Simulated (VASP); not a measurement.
Here is a VASP 6.6.1 calculation.

Contents of INCAR:

```
SYSTEM = ZnS7
PREC = Accurate ; ENCUT = 500
EDIFF = 1E-6 ; ISMEAR = 0
SIGMA = 0.2 ; LREAL = .False.
LASPH = .True. ; NELM = 120
ALGO = Normal ; ISIF = 2
LWAVE = .False. ; LCHARG = .True.
GGA = PE ; LELF = .True.
LVHAR = .True. ; NBANDS = 37
GGA_COMPAT = .False.
```

File KPOINTS:

```
Automatic mesh
0
Gamma
  3 3 3
  0 0 0
```

Contents of POSCAR:

```
ZnS7
1.0
    4.0449396929      2.3353470220      3.6134293956
   -4.0449396929      2.3353470220      3.6134293956
    0.0000000000     -4.6706940396      3.6134293984
Zn S
1 7
Direct
    0.7043555072      0.7043555072      0.7043555072
    0.5564713489      0.8649923544      0.1127917113
    0.1127917113      0.5564713489      0.8649923544
    0.8649923544      0.1127917113      0.5564713489
    0.1127917113      0.8649923544      0.5564713489
    0.8649923544      0.5564713489      0.1127917113
    0.5564713489      0.1127917113      0.8649923544
    0.5051663935      0.5051663935      0.5051663935
```

Potentials or basis: VASP PAW PBE potentials, release 64 (Zn, S).

The run is started by

```console
$ cat potpaw_PBE.64/Zn/POTCAR potpaw_PBE.64/S/POTCAR > POTCAR
$ mpirun -np 1 vasp_std > vasp.out
```

**Question.** What does it give for the largest force?

**Answer.** 0.104 eV/Å.

**Question.** Estimate the band gap on the k mesh.

**Answer.** Zero (bands 27 and 28 overlap by 0.15 eV).

**Question.** What does it give for the pressure?

**Answer.** -0.2 GPa.

Forces on the atoms (eV/Å):
```
Zn   0.000  0.000  0.033
S   -0.053  0.090  0.003
S   -0.051 -0.091  0.003
S    0.104  0.001  0.003
S   -0.104  0.001  0.003
S    0.053  0.090  0.003
S    0.051 -0.091  0.003
S    0.000  0.000 -0.049
```

Caveat: semilocal functionals underestimate gaps, and a narrow one can read as zero.

Run time: the PBE single point behind this (8 atoms in its input) took 71 s (wall time) on one MPI rank of Intel Xeon (Emerald Rapids). The host was shared, so the time is rough.
